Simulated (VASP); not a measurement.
# Al2Ru3 (P-3m1) in VASP: a series of runs, part 3 of 3

VASP 6.6.1.

### 4 Relaxation of cell and atoms, PBE

This run uses another cell than the first one, of 17.70 Å³/atom.

Contents of INCAR:

```
SYSTEM = Al2Ru3
  PREC = Accurate
  ENCUT = 500
  EDIFF = 1E-7
  ISMEAR = 0
  SIGMA = 0.1
  LREAL = .FALSE.
  LASPH = .TRUE.
  NELM = 120
  ALGO = Normal
  ISIF = 3
  LWAVE = .FALSE.
  LCHARG = .FALSE.
  GGA = PE
  IBRION = 2
  NSW = 90
  EDIFFG = -0.04
  GGA_COMPAT = .FALSE.
  NELMIN = 4
```

Contents of KPOINTS:

```
Automatic mesh
0
G
  6 6 4
  0 0 0
```

Contents of POSCAR:

```
Al2Ru3
1.0
    4.0103816600      0.0000000000      0.0000000000
   -2.0051908300      3.4730924000      0.0000000000
    0.0000000000      0.0000000000      6.3526779100
Al Ru
2 3
Direct
    0.3333333300      0.6666666700      0.2230401600
    0.6666666700      0.3333333300      0.7769598400
    0.3333333300      0.6666666700      0.6300345700
    0.0000000000      0.0000000000      0.0000000000
    0.6666666700      0.3333333300      0.3699654300
```

Potentials or basis: VASP PAW PBE potentials, release 64 (Al, Ru_pv).

Run with:

```
$ cat potpaw_PBE.64/Al/POTCAR potpaw_PBE.64/Ru_pv/POTCAR > POTCAR
$ mpirun -np 1 vasp_std > vasp.out
```

OUTCAR:

```text
SYSTEM = Al2Ru3
   PREC = Accurate
   ENCUT = 500
   EDIFF = 1E-7
   ISMEAR = 0
   LREAL = .FALSE.
   LASPH = .TRUE.
   NELM = 120
   ISIF = 3
   GGA = PE
   IBRION = 2
   NSW = 90
   EDIFFG = -0.04
   NELMIN = 4

 ion  position               nearest neighbor table
   1  0.333  0.667  0.223-   5 2.50   5 2.50   5 2.50   3 2.59   4 2.71   4 2.71   4 2.71
   2  0.667  0.333  0.777-   3 2.50   3 2.50   3 2.50   5 2.59   4 2.71   4 2.71   4 2.71
   3  0.333  0.667  0.630-   2 2.50   2 2.50   2 2.50   1 2.59   5 2.84   5 2.84   5 2.84   4 3.30
                             4 3.30   4 3.30
   4  0.000  0.000  0.000-   1 2.71   2 2.71   2 2.71   1 2.71   2 2.71   1 2.71   3 3.30   5 3.30
                             5 3.30   3 3.30   3 3.30   5 3.30
   5  0.667  0.333  0.370-   1 2.50   1 2.50   1 2.50   2 2.59   3 2.84   3 2.84   3 2.84   4 3.30
                             4 3.30   4 3.30

  LATTYP: Found a hexagonal cell.
 ALAT       =     4.0103816600
 C/A-ratio  =     1.5840581891

  Lattice vectors:

 A1 = (   4.0103816600,   0.0000000000,   0.0000000000)
 A2 = (  -2.0051908300,   3.4730924000,   0.0000000000)
 A3 = (   0.0000000000,   0.0000000000,   6.3526779100)

Analysis of symmetry for initial positions (statically):
=====================================================================
 Subroutine PRICEL returns:
 Original cell was already a primitive cell.

 Routine SETGRP: Setting up the symmetry group for a
 hexagonal supercell.

[... 211 lines left out ...]

 number of electron      48.0000016 magnetization

 E-fermi :  10.1637     XC(G=0): -12.4824

 val. band max:       10.1606276055   @ k =   0.3333   0.1667   0.5000
 cond. band min:      10.1669542467   @ k =   0.3333   0.1667   0.5000
 fundamental gap:      0.0063266412
 Fermi energy:        10.1636687056

 k-point     1 :       0.0000    0.0000    0.0000
  band No.  band energies     occupation
      1     -32.1117      2.00000
      2     -32.0390      2.00000
      3     -32.0390      2.00000
      4     -31.8855      2.00000
      5     -31.7511      2.00000
      6     -31.7511      2.00000
[... 804 lines left out ...]
  FREE ENERGIE OF THE ION-ELECTRON SYSTEM (eV)
  ---------------------------------------------------
  free  energy   TOTEN  =       -33.9379040404 eV

  energy  without entropy=      -33.8961221388  energy(sigma->0) =      -33.91701309

[... ionic steps 4 to 12 ...]

--------------------------------------- Ionic step       13  -------------------------------------------

 number of electron      47.9999991 magnetization

------------------------ aborting loop because EDIFF is reached ----------------------------------------
[... 73 lines left out ...]
--------------------------------------- Ionic step       15  -------------------------------------------

 number of electron      47.9999994 magnetization

 Free energy of the ion-electron system (eV)
  ---------------------------------------------------
  ext. energy  EPLUGINS =         0.00000000
  ---------------------------------------------------
  free energy    TOTEN  =       -35.08598284 eV

  energy without entropy =      -35.05142482  energy(sigma->0) =      -35.06870383

 E-fermi :   9.3680     XC(G=0): -12.1806

 val. band max:        9.3676219596   @ k =   0.3333   0.3333   0.0000
 cond. band min:       9.3941446584   @ k =   0.1667   0.0000   0.0000
 fundamental gap:      0.0265226989
 Fermi energy:         9.3680050570

 k-point     1 :       0.0000    0.0000    0.0000
  band No.  band energies     occupation
      1     -32.8735      2.00000
      2     -32.8735      2.00000
      3     -32.8519      2.00000
      4     -32.7494      2.00000
      5     -32.6687      2.00000
      6     -32.6687      2.00000
[... 765 lines left out ...]
  FREE ENERGIE OF THE ION-ELECTRON SYSTEM (eV)
  ---------------------------------------------------
  free  energy   TOTEN  =       -35.0859828429 eV

  energy  without entropy=      -35.0514248171  energy(sigma->0) =      -35.06870383

 reached required accuracy - stopping structural energy minimisation
```

Wall time 14 min (1 thread of Intel Xeon 8259CL, shared host); peak memory 0.24 GiB.

What came out:

| Item | Value |
| --- | --- |
| Free energy | -35.0860 eV |
| Relaxed volume | 14.98 Å³/atom |
| Relaxed cell | a = 4.106 Å, b = 4.106 Å, c = 5.129 Å, α = 90.00°, β = 90.00°, γ = 120.00° |
| Space group after relaxing (to 0.1 Å) | P-3m1 (No. 164) |
| Energy gained by relaxing | 341.7 meV/atom |
| Ionic steps | 15 |
| Pressure after relaxing | 0.1 GPa |
| Largest force after relaxing | 0.038 eV/Å |
| Band gap on the k mesh | zero (bands 24 and 25 overlap by 0.58 eV) |

Forces in eV/Å, atoms in the order of the input:
```
Al   0.000  0.000  0.038
Al   0.000  0.000 -0.038
Ru   0.000  0.000 -0.025
Ru   0.000  0.000  0.000
Ru   0.000  0.000  0.025
```

Step by step:
| step | energy change (eV) | largest force (eV/Å) | pressure (GPa) | volume (Å³) |
| --- | --- | --- | --- | --- |
| 1 | 0.0000 | 1.0964 | -13.73 | 88.48 |
| 2 | -0.1495 | 2.6281 | 22.65 | 70.43 |
| 3 | -0.5605 | 1.8702 | 1.82 | 78.00 |
| 4 | -0.8979 | 1.3794 | 2.00 | 76.78 |
| 5 | -1.4258 | 0.2416 | 6.72 | 72.94 |
| 6 | -1.6384 | 0.2576 | -2.80 | 76.33 |
| 7 | -1.6425 | 0.2653 | -3.99 | 76.83 |
| 8 | -1.7002 | 0.1330 | -0.92 | 75.33 |
| 9 | -1.7003 | 0.1261 | -1.07 | 75.39 |
| 10 | -1.7029 | 0.0899 | 0.39 | 74.78 |
| 11 | -1.7030 | 0.0955 | 0.17 | 74.87 |
| 12 | -1.7041 | 0.0816 | 0.15 | 74.87 |
| 13 | -1.7065 | 0.0591 | 0.10 | 74.88 |
| 14 | -1.7086 | 0.0404 | 0.07 | 74.88 |
| 15 | -1.7086 | 0.0380 | 0.07 | 74.88 |

Final structure:
```cif
data_structure
_symmetry_space_group_name_H-M 'P 1'
_symmetry_Int_Tables_number 1
_cell_length_a 4.1060
_cell_length_b 4.1060
_cell_length_c 5.1289
_cell_angle_alpha 90.000
_cell_angle_beta 90.000
_cell_angle_gamma 120.000
_cell_volume 74.88
loop_
_atom_site_label
_atom_site_type_symbol
_atom_site_fract_x
_atom_site_fract_y
_atom_site_fract_z
_atom_site_occupancy
Al1 Al 0.33333 0.66667 0.14818 1
Al2 Al 0.66667 0.33333 0.85182 1
Ru1 Ru 0.33333 0.66667 0.63205 1
Ru2 Ru 0.00000 0.00000 0.00000 1
Ru3 Ru 0.66667 0.33333 0.36795 1
```

Levels at points of the mesh, in eV from the Fermi level:
| k point | band 22 | band 23 | band 24 | band 25 | band 26 | band 27 |
| --- | --- | --- | --- | --- | --- | --- |
| (0.00, 0.00, 0.00) | -0.21 | -0.21 | 0.26 | 0.50 | 0.50 | 1.35 |
| (0.50, 0.00, 0.00) | -1.10 | -0.77 | -0.40 | -0.22 | 0.55 | 1.39 |
| (0.00, 0.00, 0.50) | -0.29 | -0.29 | -0.27 | 1.67 | 1.67 | 4.42 |
| (0.50, 0.00, 0.50) | -1.00 | -0.66 | -0.12 | 0.03 | 0.11 | 0.80 |

Caveat: the volume moved by over 15 % at a fixed basis, so the end points are rough.

### 5 Single point, PBE

Contents of INCAR:

```
ALGO = Normal ; EDIFF = 1E-6
ENCUT = 500 ; GGA = PE
GGA_COMPAT = False ; ISIF = 2
ISMEAR = 0 ; LASPH = True
LCHARG = False ; LREAL = False
LWAVE = False ; NBANDS = 32
NELM = 120 ; PREC = Accurate
SIGMA = 0.1
```

Contents of KPOINTS:

```
k-points
0
Gamma
  12 12 8
```

Contents of POSCAR:

```
Al2Ru3
1.0
    4.1054027093      0.0000000000      0.0000000000
   -2.0527013547      3.5553830390      0.0000000000
    0.0000000000      0.0000000000      5.1330058510
Al Ru
2 3
Direct
    0.3333333333      0.6666666667      0.1505280698
    0.6666666667      0.3333333333      0.8494719302
    0.3333333333      0.6666666667      0.6346954044
    0.0000000000      0.0000000000      0.0000000000
    0.6666666667      0.3333333333      0.3653045956
```

Run with:

```
$ cat potpaw_PBE.64/Al/POTCAR potpaw_PBE.64/Ru_pv/POTCAR > POTCAR
$ mpirun -np 1 vasp_std > vasp.out
```

It took 5.2 min on 1 thread of Intel Xeon 8259CL, shared host; peak memory 0.35 GiB.

It converged, with:

```yaml
Free_energy: -35.0883 eV
Pressure: -0.1 GPa
Largest_force: 0.004 eV/Å
Band_gap_on_the_k_mesh: zero (bands 24 and 25 overlap by 0.73 eV)
```

Forces on the atoms (eV/Å):
```
Al   0.000  0.000  0.002
Al   0.000  0.000 -0.002
Ru   0.000  0.000  0.004
Ru   0.000  0.000  0.000
Ru   0.000  0.000 -0.004
```

Levels at points of the mesh, in eV from the Fermi level:
```csv
k point,band 21,band 22,band 23,band 24,band 25,band 26,band 27,band 28
"(0.00, 0.00, 0.00)",-0.39,-0.20,-0.20,0.29,0.50,0.50,1.32,5.65
"(0.50, 0.00, 0.00)",-1.14,-1.06,-0.76,-0.38,-0.24,0.58,1.35,1.66
"(0.00, 0.00, 0.50)",-0.96,-0.32,-0.32,-0.25,1.70,1.70,4.46,5.16
"(0.50, 0.00, 0.50)",-1.07,-1.00,-0.65,-0.14,0.06,0.09,0.78,2.87
```

### 6 Single point, PBE, collinear spin, ferromagnetic start

Contents of INCAR:

```
SYSTEM = Al2Ru3
PREC = Accurate
ENCUT = 500
EDIFF = 1E-6
ISMEAR = 0
SIGMA = 0.1
LREAL = .FALSE.
LASPH = .TRUE.
NELM = 200
ALGO = Normal
ISIF = 2
LWAVE = .FALSE.
LCHARG = .FALSE.
ISPIN = 2
MAGMOM = 0 0 1 1 1
LORBIT = 11
LMAXMIX = 4
GGA = PE
NBANDS = 36
GGA_COMPAT = .FALSE.
```

Contents of KPOINTS:

```
Automatic mesh
0
G
  6 6 4
  0 0 0
```

Contents of POSCAR:

```
Al2Ru3
1.0
    4.1032271233      0.0000000000      0.0000000000
   -2.0516135617      3.5534989263      0.0000000000
    0.0000000000      0.0000000000      5.1398617892
Al Ru
2 3
Direct
    0.3333333333      0.6666666667      0.1522722283
    0.6666666667      0.3333333333      0.8477277717
    0.3333333333      0.6666666667      0.6359591638
    0.0000000000      0.0000000000      0.0000000000
    0.6666666667      0.3333333333      0.3640408362
```

Potentials or basis: VASP PAW PBE potentials, release 64 (Al, Ru_pv).

Run with:

```
$ cat potpaw_PBE.64/Al/POTCAR potpaw_PBE.64/Ru_pv/POTCAR > POTCAR
$ mpirun -np 1 vasp_std > vasp.out
```

Wall time 3.8 min (1 thread of Intel Xeon 8259CL, shared host); peak memory 0.26 GiB.

The run converged. Its results:

| Quantity | Value |
| --- | --- |
| Free energy | -35.0798 eV |
| Pressure | 0.0 GPa |
| Largest force | 0.031 eV/Å |
| Band gap on the k mesh | zero (filled and empty bands overlap) |
| Net moment | 0.00 μB per cell |
| Valence electrons inside the program's atomic spheres | Al 0.86; Ru 12.59, 12.77 (each value once) |

Forces on the atoms (eV/Å):
```
Al   0.000  0.000 -0.031
Al   0.000  0.000  0.031
Ru   0.000  0.000 -0.018
Ru   0.000  0.000  0.000
Ru   0.000  0.000  0.018
```

Levels at points of the mesh, in eV from the Fermi level:
Spin up:
```tsv
k point	band 20	band 21	band 22	band 23	band 24	band 25	band 26	band 27	band 28	band 29
(0.00, 0.00, 0.00)	-0.40	-0.40	-0.20	-0.20	0.31	0.49	0.49	1.28	5.69	5.69
(0.50, 0.00, 0.00)	-1.22	-1.14	-1.04	-0.77	-0.40	-0.25	0.60	1.32	1.66	3.72
(0.00, 0.00, 0.50)	-0.98	-0.93	-0.34	-0.34	-0.27	1.71	1.71	4.49	5.19	5.19
(0.50, 0.00, 0.50)	-1.29	-1.06	-1.03	-0.66	-0.15	0.05	0.08	0.77	2.86	3.67
```
Spin down:
```csv
k point,band 22,band 23,band 24,band 25,band 26,band 27
"(0.00, 0.00, 0.00)",-0.20,-0.20,0.31,0.49,0.49,1.28
"(0.50, 0.00, 0.00)",-1.04,-0.77,-0.40,-0.25,0.60,1.32
"(0.00, 0.00, 0.50)",-0.34,-0.34,-0.27,1.71,1.71,4.49
"(0.50, 0.00, 0.50)",-1.03,-0.66,-0.15,0.05,0.08,0.77
```

### 7 Overview

| task | spin | cell | k mesh | gap on the mesh (eV) | pressure (GPa) | largest force (eV/Å) |
| --- | --- | --- | --- | --- | --- | --- |
| single point | off | a = 4.103, b = 4.103, c = 5.140 Å, angles 90.0, 90.0, 120.0°, 5 atoms, atomic positions A | 6 × 6 × 4 | none | 0.0 | 0.03 |
| single point | off | a = 4.010, b = 4.010, c = 6.353 Å, angles 90.0, 90.0, 120.0°, 5 atoms, atomic positions B | 6 × 6 × 4 | none | -13.7 | 1.10 |
| relaxation of cell and atoms | off | relaxed from a = 4.010, b = 4.010, c = 6.353 Å, angles 90.0, 90.0, 120.0°, 5 atoms, atomic positions B | 6 × 6 × 4 | none | 0.1 | 0.04 |
| single point | off | a = 4.105, b = 4.105, c = 5.133 Å, angles 90.0, 90.0, 120.0°, 5 atoms, atomic positions C | 12 × 12 × 8 | none | -0.1 | - |
| single point | collinear, ferromagnetic start | a = 4.103, b = 4.103, c = 5.140 Å, angles 90.0, 90.0, 120.0°, 5 atoms, atomic positions A | 6 × 6 × 4 | none | 0.0 | 0.03 |

Alike in all rows: level PBE; potentials or basis VASP PAW PBE potentials, release 64 (Al, Ru_pv); cutoff (eV) 500; smearing gaussian 0.1 eV.

Caveats: the cell stands under tension (at least some runs); forces of over 1 eV/Å act on the atoms, so gaps and moduli don't describe the material at rest (at least some runs); the volume moved by over 15 % at a fixed basis, so the end points are rough (at least some runs).

Total energies depend on the potentials used, so only differences within one code and one set of settings carry meaning.
